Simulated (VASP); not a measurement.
## SrTiO3: single point with PBEsol

SrTiO3:

```
Sr O Ti
1.0
     3.89142    0.00000    0.00000
     0.00000    3.89142    0.00000
     0.00000    0.00000    3.89142
Sr O Ti
1 3 1
Direct
  0.00000 0.00000 0.00000
  0.50000 0.50000 0.00000
  0.00000 0.50000 0.50000
  0.50000 0.00000 0.50000
  0.50000 0.50000 0.50000
```

- Program: VASP 6.6.1
- Task: single point
- Functional: PBEsol
- Potentials or basis: VASP PAW PBE potentials, release 64 (Sr_sv, O, Ti_sv)
- Cutoff: 600 eV
- k mesh: 6 × 6 × 6
- Occupations: gaussian, width 0.1 eV
- Spin: no spin polarisation
- Dipole correction: no
- Further INCAR settings: ALGO = Normal; EDIFF = 1e-06; NBANDS = 28

The pressure is 0.5 GPa and the band gap on the k mesh is 1.82 eV (least direct gap 2.17 eV).

Levels at points of the mesh, in eV from the valence-band top:
| k point | band 18 | band 19 | band 20 | band 21 | band 22 | band 23 |
| --- | --- | --- | --- | --- | --- | --- |
| (0.00, 0.00, 0.00) | -0.35 | -0.35 | -0.35 | 1.82 | 1.82 | 1.82 |
| (0.50, 0.00, 0.00) | -2.07 | -0.74 | -0.74 | 2.00 | 3.83 | 3.83 |
| (0.50, 0.50, 0.00) | -1.60 | -1.60 | -0.10 | 3.84 | 3.84 | 4.29 |
| (0.50, 0.50, 0.50) | 0.00 | 0.00 | 0.00 | 4.53 | 4.53 | 4.53 |

Wall time 59 s on 1 thread of Intel Xeon 8481C, with other jobs on the host, peak memory 0.2 GiB.

Caveat: the PAW data sets were made with another functional, which shifts forces and pressure a little. A k mesh can miss the band edges.
